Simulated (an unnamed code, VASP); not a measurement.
Hg3P2 in VASP and in the unnamed code

The input INCAR:

```
  PREC = Accurate
  ENCUT = 600
  EDIFF = 1E-6
  ISMEAR = 0
  SIGMA = 0.01
  LREAL = F
  LASPH = T
  NELM = 100
  ALGO = Normal
  ISIF = 3
  LWAVE = F
  LCHARG = F
  GGA = PE
  IBRION = 2
  NSW = 100
  EDIFFG = -0.01
```

KPOINTS

```
Automatic mesh
0
Gamma
  6 6 8
```

POSCAR

```
Hg3P2
1.0
    8.2192786285      0.0000000000      0.0000000000
   -4.1096393142      7.1181040930      0.0000000000
    0.0000000000      0.0000000000      4.8879954566
Hg P
3 2
Direct
    0.5000000000      0.0000000000      0.0000000000
    0.0000000000      0.5000000000      0.0000000000
    0.5000000000      0.5000000000      0.0000000000
    0.3333333333      0.6666666667      0.0000000000
    0.6666666667      0.3333333333      0.0000000000
```

Input for the unnamed code:

```yaml
crystal:
  lattice:
    - [8.2192786285, 0.0, 0.0]
    - [-4.1096393142, 7.118104093, 0.0]
    - [0.0, 0.0, 4.8879954566]
  atoms:
    - { symbol: Hg, position: [0.5, 0.0, 0.0] }
    - { symbol: Hg, position: [0.0, 0.5, 0.0] }
    - { symbol: Hg, position: [0.5, 0.5, 0.0] }
    - { symbol: P, position: [0.3333333333, 0.6666666667, 0.0] }
    - { symbol: P, position: [0.6666666667, 0.3333333333, 0.0] }
basis:
  ecutwfc: 420
kpoints:
  mp_grid: { grid: [6, 6, 8] }
hamiltonian:
  xc: pbe
scf:
  occupations: { method: gaussian, width: 0.01 }
output:
  forces: true
  stress: true
  eigenvalues: true
relax:
  adjacent_minimum: "off"
  f_tol: 0.01
  max_steps: 80
  cell: { stress_tol: 0.05 }
```

Alike in both runs: task relaxation of cell and atoms; functional PBE; k mesh 6 × 6 × 8; occupations gaussian, width 0.01 eV; no spin polarisation.

```csv
,VASP,unnamed code
version,VASP 6.6.1,unnamed code
potentials or method,"VASP PAW PBE potentials, release 64 (Hg, P), cutoff 600 eV","scalar-relativistic, plane waves, PAW"
valence electrons in the cell,46,70
```

```csv
,VASP,unnamed code,unnamed code less VASP
"gap on the k mesh at the Fermi level, each at its own relaxed structure (eV)",none,none,-
relaxed volume (Å³/atom),70.59,68.09,-2.496
relaxed cell length with the largest relative difference (Å),6.005,5.823,-0.1817
```

A gap of «none» marks a metal or a gap that the smearing closes. VASP's potentials hold 46 valence electrons a cell and the unnamed code's 70, so a difference there can come from the potentials and not from the codes.

Spin-orbit coupling is off throughout. Noted on VASP's run: the volume moved by over 15 %.

How long it took:

|  | VASP | unnamed code |
| --- | --- | --- |
| wall time | not given | 5.7 min |
| run on | 1 core | 1 thread |
| processor | Intel Xeon Platinum 8259CL (Skylake/Cascade Lake) | Arm Neoverse V1 |
| launch command | `mpirun -np 1 vasp_std > vasp.out` | `dft run input.yaml --threads 1 --pin off --max-ram 2560MiB --backend cpu --events-out ev --progress --plain --runs-dir out` |

Each run was timed once on a host shared with other jobs, which can slow it. The unnamed code's time covers its whole relaxation, of 14 steps. The unnamed code was a development build.
